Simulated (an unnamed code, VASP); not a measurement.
**One calculation of SiB2, two programs**

INCAR

```
PREC = Accurate
ENCUT = 600
EDIFF = 1E-6
ISMEAR = 0
SIGMA = 0.1
LREAL = False
LASPH = True
NELM = 80
ALGO = Fast
ISIF = 3
LWAVE = False
LCHARG = False
GGA = PE
IBRION = 2
NSW = 100
EDIFFG = -0.01
```

KPOINTS

```
regular mesh
0
Gamma
  8 8 12
```

The input POSCAR:

```
SiB2
1.0
    2.6751994931     -4.4553016780      0.0000000000
    2.6751994931      4.4553016780      0.0000000000
    0.0000000000      0.0000000000      3.0083808653
Si B
2 4
Direct
    0.0000000000      0.5000000000      0.0000000000
    0.5000000000      0.0000000000      0.0000000000
    0.0745796961      0.2597788193      0.5000000000
    0.9254203039      0.7402211807      0.5000000000
    0.2597788193      0.0745796961      0.5000000000
    0.7402211807      0.9254203039      0.5000000000
```

Input for the unnamed code:

```yaml
crystal:
  lattice:
    - [2.6751994931, -4.455301678, 0.0]
    - [2.6751994931, 4.455301678, 0.0]
    - [0.0, 0.0, 3.0083808653]
  atoms:
    - { symbol: Si, position: [0.0, 0.5, 0.0] }
    - { symbol: Si, position: [0.5, 0.0, 0.0] }
    - { symbol: B, position: [0.0745796961, 0.2597788193, 0.5] }
    - { symbol: B, position: [0.9254203039, 0.7402211807, 0.5] }
    - { symbol: B, position: [0.2597788193, 0.0745796961, 0.5] }
    - { symbol: B, position: [0.7402211807, 0.9254203039, 0.5] }
basis:
  ecutwfc: 420
kpoints:
  mp_grid: { grid: [8, 8, 12] }
hamiltonian:
  xc: pbe
scf:
  occupations: { method: gaussian, width: 0.1 }
output:
  forces: true
  stress: true
  eigenvalues: true
relax:
  adjacent_minimum: "off"
  f_tol: 0.01
  max_steps: 80
  cell: { stress_tol: 0.05 }
```

Alike in both runs: task relaxation of cell and atoms; functional PBE; k mesh 8 × 8 × 12; occupations gaussian, width 0.1 eV; no spin polarisation.

|  | VASP | unnamed code |
| --- | --- | --- |
| version | VASP 6.6.1 | unnamed code |
| potentials or method | VASP PAW PBE potentials, release 64 (Si, B) | scalar-relativistic, plane waves, PAW |
| plane-wave cutoff (eV) | 600 | 420 |
| valence electrons in the cell | 20 | 20 |

```csv
,VASP,unnamed code,unnamed code less VASP
"gap on the k mesh at the Fermi level, each at its own relaxed structure (eV)",none,none,-
relaxed volume (Å³/atom),11.06,12.04,+0.984
relaxed length of the cell vector where the two differ most in proportion (Å),4.151,4.686,+0.5347
```

A gap of «none» marks a metal or a gap that the smearing closes. One of these differences is far larger than is usual between the two programs; its cause wasn't traced.

Time and hardware:

- unnamed code: 156 s of wall time on 1 thread of an Arm Neoverse V1, started by `dft run input.yaml --threads 1 --pin off --max-ram 2560MiB --backend cpu --events-out ev --progress --plain --runs-dir out`.

Each time is that of a single run on a shared host, so it is rough. The unnamed code's time covers its whole relaxation, of 14 steps. The unnamed code was a development build. These times show the scale of the cost.
